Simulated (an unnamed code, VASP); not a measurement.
## Zr2TeSe: VASP beside the unnamed code

```
Zr Te Se
1.0
     3.63047    0.00000    0.00000
    -1.81523    3.14408    0.00000
     0.00000    0.00000    7.71238
Zr Te Se
2 1 1
Direct
  0.66667 0.33333 0.23433
  0.66667 0.33333 0.76567
  0.00000 0.00000 0.50000
  0.33333 0.66667 0.00000
```

Change from the starting cell: relaxed end of: species swapped into the Co2SbAs type (P-6m2, No. 187).

Alike in both runs: functional PBE; k mesh 12 × 12 × 6; occupations gaussian, width 0.1 eV; no spin polarisation.

The unnamed code relaxed the structure, and its values are those at the end. VASP's run is a single point on that final structure, the one shown.

```csv
,VASP,unnamed code
version,VASP 6.6.1,unnamed code
potentials or method,"VASP PAW PBE potentials, release 64 (Zr_sv, Te, Se)","scalar-relativistic, plane waves, PAW"
plane-wave cutoff (eV),520,420
valence electrons in the cell,36,56
```

The unnamed code gave:

```
gap on the k mesh at the Fermi level (eV) : none
pressure (GPa)                            : 0.0
```

Question: What did VASP give for the same quantities?

Answer: gap on the k mesh at the Fermi level (eV): none; pressure (GPa): 0.1.

A gap of «none» marks a metal or a gap that the smearing closes. The functional is the same, so the differences come from potentials, cutoffs and numerics. VASP's potentials hold 36 valence electrons a cell and the unnamed code's 56, so a difference there can come from the potentials and not from the codes.

Spin-orbit coupling is off throughout.

Time and hardware:

- unnamed code: 15 s of wall time on 1 thread of an AMD EPYC 9R45 (Zen 5), started by `dft run input.yaml --threads 1 --pin off --max-ram 3072MiB --backend cpu --events-out ev --progress --plain --runs-dir out`.

Each time is that of a single run on a shared host, so it is rough. The unnamed code's time covers its whole relaxation, of 2 steps. The unnamed code was a development build.
